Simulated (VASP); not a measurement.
A run of VASP 6.6.1:

Contents of INCAR:

```
SYSTEM = W3Br
PREC     = Accurate       ! precision mode
ENCUT    = 500            ! plane-wave cutoff, eV
EDIFF    = 1E-6           ! SCF threshold, eV
ISMEAR   = 0              ! smearing method
SIGMA    = 0.2            ! smearing width, eV
LREAL    = .False.        ! projectors in reciprocal space
LASPH    = .True.         ! aspherical terms in the spheres
NELM     = 120            ! most SCF steps
ALGO     = Normal         ! electronic algorithm
ISIF     = 2              ! what is computed and relaxed
LWAVE    = .False.        ! write WAVECAR
LCHARG   = .False.        ! write CHGCAR
GGA      = PE             ! functional
NBANDS   = 32             ! bands
GGA_COMPAT= .False.
```

The input KPOINTS:

```
Automatic mesh
0
Gamma
  5 5 5
  0 0 0
```

The input POSCAR:

```
W3Br
1.0
    4.0857595914      0.0000000000      0.0000000000
    0.0000000000      4.0857595914      0.0000000000
    0.0000000000      0.0000000000      4.0857595914
W Br
3 1
Direct
    0.0000000000      0.5000000000      0.5000000000
    0.5000000000      0.0000000000      0.5000000000
    0.5000000000      0.5000000000      0.0000000000
    0.0000000000      0.0000000000      0.0000000000
```

Potentials or basis: VASP PAW PBE potentials, release 64 (W_sv, Br).

Launch:

```sh
$ cat potpaw_PBE.64/W_sv/POTCAR potpaw_PBE.64/Br/POTCAR > POTCAR
$ mpirun -np 1 vasp_std > vasp.out
```

Hardware: 1 thread of Intel Xeon 8481C, on a shared host.

Problem. Estimate the wall time of this run.

Solution. Run time: 14 s on 1 thread of Intel Xeon 8481C, on a shared host, peak memory 0.17 GiB. Counts: scf iterations 11, k points 10.
